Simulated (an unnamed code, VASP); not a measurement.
# Two plane-wave programs on BAs

```
As B
1.0
     0.00000    2.38850    2.38850
     2.38850    0.00000    2.38850
     2.38850    2.38850    0.00000
As B
1 1
Cartesian
  3.5827 3.5827 3.5827
  0.0000 0.0000 0.0000
```

Alike in both runs: task single point; functional PBE-based global hybrid with a share of 0.15 of exact exchange; k mesh 6 × 6 × 6; occupations fermi-dirac, width 0.05 eV; no spin polarisation.

|  | VASP | unnamed code |
| --- | --- | --- |
| version | VASP 6.6.1 | unnamed code |
| potentials or method | VASP PAW PBE potentials, release 64 (As, B) | unnamed-code PAW |
| plane-wave cutoff (eV) | 520 | 420 |
| valence electrons in the cell | 8 | 18 |

```tsv
	VASP	unnamed code	unnamed code less VASP
gap on the k mesh at the Fermi level (eV)	2.09	2.07	-0.018
least direct gap on the mesh (eV)	4.19	4.17	-0.014
pressure (GPa)	0.9	0.7	-0.18
```

VASP's potentials were made for PBE, not for PBE-based global hybrid. The functional is the same, so the differences come from potentials, cutoffs and numerics. VASP's potentials hold 8 valence electrons a cell and the unnamed code's 18, so a difference there can come from the potentials and not from the codes.

Run times:

|  | VASP | unnamed code |
| --- | --- | --- |
| wall time | not given | 16 s |
| run on | 1 core | 1 thread |
| processor | Intel Xeon Platinum 8259CL (Skylake/Cascade Lake) | Intel Xeon at 2.3 GHz |
| launch command | `mpirun -np 1 vasp_std > vasp.out` | `dft run input.yaml --threads 1 --pin off --max-ram 3584MiB --backend cpu --events-out ev --progress --plain --runs-dir out` |

Each time is that of a single run on a host shared with other jobs, which can slow it. A time includes anything else that the run computed. The unnamed code was a development build.
